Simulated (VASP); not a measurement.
# As3Se2 (P4/mbm) in VASP: a series of runs, part 2 of 2

VASP 6.6.1. The steps go on from the part before.

**3. Single point, PBE**

This run uses another cell than the first one, of 21.66 Å³/atom.

Contents of INCAR:

```
ALGO = Normal
EDIFF = 1E-6
ENCUT = 500
GGA = PE
GGA_COMPAT = False
ISIF = 2
ISMEAR = 0
LASPH = True
LCHARG = True
LELF = True
LREAL = False
LVHAR = True
LWAVE = False
NBANDS = 38
NELM = 120
PREC = Accurate
SIGMA = 0.2
```

Contents of KPOINTS:

```
k-points
0
Gamma
  2 2 4
```

Contents of POSCAR:

```
As3Se2
1.0
    7.7862659628      0.0000000000      0.0000000000
    0.0000000000      7.7862659628      0.0000000000
    0.0000000000      0.0000000000      3.5732830754
As Se
6 4
Direct
    0.1689498127      0.6689498127      0.5000000000
    0.6689498127      0.8310501873      0.5000000000
    0.3310501873      0.1689498127      0.5000000000
    0.0000000000      0.0000000000      0.0000000000
    0.8310501873      0.3310501873      0.5000000000
    0.5000000000      0.5000000000      0.0000000000
    0.3297005099      0.8297005099      0.0000000000
    0.1702994901      0.3297005099      0.0000000000
    0.6702994901      0.1702994901      0.0000000000
    0.8297005099      0.6702994901      0.0000000000
```

Potentials or basis: VASP PAW PBE potentials, release 64 (As, Se).

Launch:

```sh
cat potpaw_PBE.64/As/POTCAR potpaw_PBE.64/Se/POTCAR > POTCAR
mpirun -np 1 vasp_std > vasp.out
```

OUTCAR:

```text
EDIFF = 1E-6
   ENCUT = 500
   GGA = PE
   ISIF = 2
   ISMEAR = 0
   LASPH = True
   LREAL = False
   NELM = 120
   PREC = Accurate

 ion  position               nearest neighbor table
   1  0.169  0.669  0.500-   7 2.52   7 2.52
   2  0.669  0.831  0.500-  10 2.52  10 2.52
   3  0.331  0.169  0.500-   8 2.52   8 2.52
   4  0.000  0.000  0.000-
   5  0.831  0.331  0.500-   9 2.52   9 2.52
   6  0.500  0.500  0.000-
   7  0.330  0.830  0.000-   1 2.52   1 2.52
   8  0.170  0.330  0.000-   3 2.52   3 2.52
   9  0.670  0.170  0.000-   5 2.52   5 2.52
  10  0.830  0.670  0.000-   2 2.52   2 2.52

  LATTYP: Found a simple tetragonal cell.
 ALAT       =     7.7862659628
 C/A-ratio  =     0.4589212714

  Lattice vectors:

 A1 = (   7.7862659628,   0.0000000000,   0.0000000000)
 A2 = (   0.0000000000,   7.7862659628,   0.0000000000)
 A3 = (   0.0000000000,   0.0000000000,   3.5732830754)

Analysis of symmetry for initial positions (statically):
=====================================================================
 Subroutine PRICEL returns:
 Original cell was already a primitive cell.

 Routine SETGRP: Setting up the symmetry group for a
 simple tetragonal supercell.

 Subroutine GETGRP returns: Found 16 space group operations
 (whereof  8 operations were pure point group operations)
 out of a pool of 16 trial point group operations.

The static configuration has the point symmetry C_4h.
 The point group associated with its full space group is D_4h.

Analysis of symmetry for dynamics (positions and initial velocities):
=====================================================================
 Subroutine PRICEL returns:
 Original cell was already a primitive cell.

 Routine SETGRP: Setting up the symmetry group for a
 simple tetragonal supercell.

 Subroutine GETGRP returns: Found 16 space group operations
 (whereof  8 operations were pure point group operations)
 out of a pool of 16 trial point group operations.

The dynamic configuration has the point symmetry C_4h.
 The point group associated with its full space group is D_4h.

 Subroutine INISYM returns: Found 16 space group operations
 (whereof  8 operations are pure point group operations),
 and found     1 'primitive' translations

----------------------------------------------------------------------------------------

                                     Primitive cell

  volume of cell :     216.6336

  direct lattice vectors                    reciprocal lattice vectors
     7.786265963  0.000000000  0.000000000     0.128431267  0.000000000  0.000000000
     0.000000000  7.786265963  0.000000000     0.000000000  0.128431267  0.000000000
     0.000000000  0.000000000  3.573283075     0.000000000  0.000000000  0.279854682

  length of vectors
     7.786265963  7.786265963  3.573283075     0.128431267  0.128431267  0.279854682

  position of ions in fractional coordinates (direct lattice)
     0.168949813  0.668949813  0.500000000
     0.668949813  0.831050187  0.500000000
     0.331050187  0.168949813  0.500000000
     0.000000000  0.000000000  0.000000000
[... 52 lines left out ...]
  0.500000  0.000000  0.250000      4.000000
  0.500000  0.500000  0.250000      2.000000
  0.000000  0.000000  0.500000      1.000000
  0.500000  0.000000  0.500000      2.000000
  0.500000  0.500000  0.500000      1.000000
   k-points           NKPTS =      9   k-points in BZ     NKDIM =      9   number of bands    NBANDS=     38
   number of dos      NEDOS =    301   number of ions     NIONS =     10
   total plane-waves  NPLWV = 100800
   dimension x,y,z NGX =    60 NGY =   60 NGZ =   28
   dimension x,y,z NGXF=   120 NGYF=  120 NGZF=   56
   ions per type =               6   4
   NGX,Y,Z   is equivalent  to a cutoff of  12.81, 12.81, 13.03 a.u.
   NGXF,Y,Z  is equivalent  to a cutoff of  25.62, 25.62, 26.05 a.u.
 SYSTEM =  unknown system
   PREC   = accura    normal or accurate (medium, high low for compatibility)
   ISTART =      0    job   : 0-new  1-cont  2-samecut
   ICHARG =      2    charge: 1-file 2-atom 10-const
   ISPIN  =      1    spin polarized calculation?
   LNONCOLLINEAR =      F non collinear calculations
   LSORBIT =      F    spin-orbit coupling
   LASPH  =      T    aspherical Exc in radial PAW
   ENCUT  =  500.0 eV  36.75 Ry    6.06 a.u.  14.20 14.20  6.51*2*pi/ulx,y,z
   NELM   =    120;   NELMIN=  2; NELMDL= -5     # of ELM steps
   EDIFF  = 0.1E-05   stopping-criterion for ELM
   LREAL  =      F    real-space projection
   EDIFFG = 0.1E-04   stopping-criterion for IOM
   NSW    =      0    number of steps for IOM
   IBRION =     -1    ionic relax: 0-MD 1-quasi-New 2-CG
   NFREE  =      0    steps in history (QN), initial steepest desc. (CG)
   ISIF   =      2    stress and relaxation
   ISYM   =      2    0-nonsym 1-usesym 2-fastsym
   POTIM  = 0.5000    time-step for ionic-motion
   TEBEG  =    0.0;   TEEND  =   0.0 temperature during run
   PSTRESS=    0.0 pullay stress
   NELECT =      54.0000    total number of electrons
   NUPDOWN=      -1.0000    fix difference up-down
   EMIN   =  10.00;   EMAX   =-10.00  energy-range for DOS
   EFERMI =   0.00;   METHOD = LEGACY
   ISMEAR =     0;   SIGMA  =   0.20  broadening in eV -4-tet -1-fermi 0-gaus
   EFERMI_NEDOS =   21; number of points for ismear=-14 and -15
   IALGO  =     38    algorithm
   IMIX   =      4    mixing-type and parameters
     AMIX     =   0.40;   BMIX     =  1.00
     AMIX_MAG =   1.60;   BMIX_MAG =  1.00
  volume/ion in A,a.u.               =      21.66       146.19
  Fermi-wavevector in a.u.,A,eV,Ry     =   1.030301  1.946987 14.442858  1.061520
  Thomas-Fermi vector in A             =   2.164392
   LORBIT       =      0    0 simple, 1 ext, 2 COOP (PROOUT), +10 PAW based schemes
   GGA     = PE    functional components
   LHFCALC =     F    Hartree Fock is set to
   AEXX    =    0.0000 exact exchange contribution
   IVDW    =     0    specifies the selected vdW correction
   LEPSILON=     F    determine dielectric tensor
   LRPA    =     F    only Hartree local field effects (RPA)
 non-spin polarized calculation
 Gauss-broadening in eV      SIGMA  =   0.20
  energy-cutoff  :      500.00
  volume of cell :      216.63
 maximum number of plane-waves:      5536
 NGX is ok and might be reduce to    60

 number of electron      53.9999994 magnetization

 Free energy of the ion-electron system (eV)
  ---------------------------------------------------
  ext. energy  EPLUGINS =         0.00000000
  ---------------------------------------------------
  free energy    TOTEN  =       -38.48715884 eV

  energy without entropy =      -38.40667873  energy(sigma->0) =      -38.44691878

 E-fermi :   5.3606     XC(G=0): -10.1304

 val. band max:        5.2814245341   @ k =   0.0000   0.0000   0.2500
 cond. band min:       5.4613998907   @ k =   0.5000   0.0000   0.5000
 fundamental gap:      0.1799753566
 Fermi energy:         5.3605986033

 k-point     1 :       0.0000    0.0000    0.0000
  band No.  band energies     occupation
      1     -10.6243      2.00000
      2      -9.7196      2.00000
      3      -9.7196      2.00000
      4      -9.1986      2.00000
      5      -6.2416      2.00000
      6      -6.2175      2.00000
[... 358 lines left out ...]
     37       8.1592      0.00000
     38       8.1592      0.00000

------------------------ aborting loop because EDIFF is reached ----------------------------------------

  FORCE on cell =-STRESS in cart. coord.  units (eV):
  Direction    XX          YY          ZZ          XY          YZ          ZX
  --------------------------------------------------------------------------------------
  -------------------------------------------------------------------------------------
  Total        0.2526171      0.2526171      0.4183438      0.0000000     -0.0000000      0.0000000
  in kB        1.8683035      1.8683035      3.0939840      0.0000000     -0.0000000      0.0000000
  external PRESSURE =       2.2768637 kB  Pullay stress =       0.0000000 kB

 VOLUME and BASIS-vectors are now :
 -----------------------------------------------------------------------------
  energy-cutoff  :      500.00
  volume of cell :      216.63
      direct lattice vectors                 reciprocal lattice vectors
     7.786265963  0.000000000  0.000000000     0.128431267  0.000000000  0.000000000
     0.000000000  7.786265963  0.000000000     0.000000000  0.128431267  0.000000000
     0.000000000  0.000000000  3.573283075     0.000000000  0.000000000  0.279854682

 POSITION                                       TOTAL-FORCE (eV/Angst)
 -----------------------------------------------------------------------------------
      1.31549      5.20862      1.78664         0.017901      0.017901      0.000000
      5.20862      6.47078      1.78664         0.017901     -0.017901      0.000000
      2.57764      1.31549      1.78664        -0.017901      0.017901     -0.000000
      0.00000      0.00000      0.00000         0.000000     -0.000000     -0.000000
      6.47078      2.57764      1.78664        -0.017901     -0.017901     -0.000000
      3.89313      3.89313      0.00000         0.000000     -0.000000     -0.000000
      2.56714      6.46027      0.00000        -0.031229     -0.031229      0.000000
      1.32600      2.56714      0.00000         0.031229     -0.031229      0.000000
      5.21913      1.32600      0.00000         0.031229      0.031229     -0.000000
      6.46027      5.21913      0.00000        -0.031229      0.031229     -0.000000
 -----------------------------------------------------------------------------------
    total drift:                               -0.000000      0.000000      0.000000

  FREE ENERGIE OF THE ION-ELECTRON SYSTEM (eV)
  ---------------------------------------------------
  free  energy   TOTEN  =       -38.4871588390 eV

  energy  without entropy=      -38.4066787257  energy(sigma->0) =      -38.44691878
```

Run time: 80 s. Hardware: 1 thread of Intel Xeon 8481C, shared host; peak memory 0.32 GiB.

What came out:

```
Free energy            : -38.4872 eV
Pressure               : 0.2 GPa
Largest force          : 0.044 eV/Å
Band gap on the k mesh : zero (bands 27 and 28 overlap by 1.47 eV)
```

Forces on the atoms (eV/Å):
```
As   0.018  0.018  0.000
As   0.018 -0.018  0.000
As  -0.018  0.018  0.000
As   0.000  0.000  0.000
As  -0.018 -0.018  0.000
As   0.000  0.000  0.000
Se  -0.031 -0.031  0.000
Se   0.031 -0.031  0.000
Se   0.031  0.031  0.000
Se  -0.031  0.031  0.000
```

Levels at points of the mesh, in eV from the Fermi level:
```
           k point  band 26  band 27  band 28  band 29  band 30  band 31
(0.00, 0.00, 0.00)    -0.67     0.39     0.52     0.52     0.66     1.46
(0.50, 0.00, 0.00)     0.67     0.75     0.75     0.89     0.89     1.14
(0.50, 0.50, 0.00)    -0.74     0.82     0.82     1.13     1.13     1.64
(0.00, 0.00, 0.50)    -0.76    -0.76    -0.65    -0.53    -0.53    -0.12
(0.50, 0.00, 0.50)    -0.88    -0.20    -0.20     0.10     0.10     1.21
(0.50, 0.50, 0.50)    -1.63    -0.56    -0.56     0.23     0.23     1.88
```

Caveat: the k points lie up to 0.44 Å⁻¹ apart, too coarse for converged energies and pressures of a metal.

The gap in the log of VASP goes by the Fermi energy; the results here count the filled bands.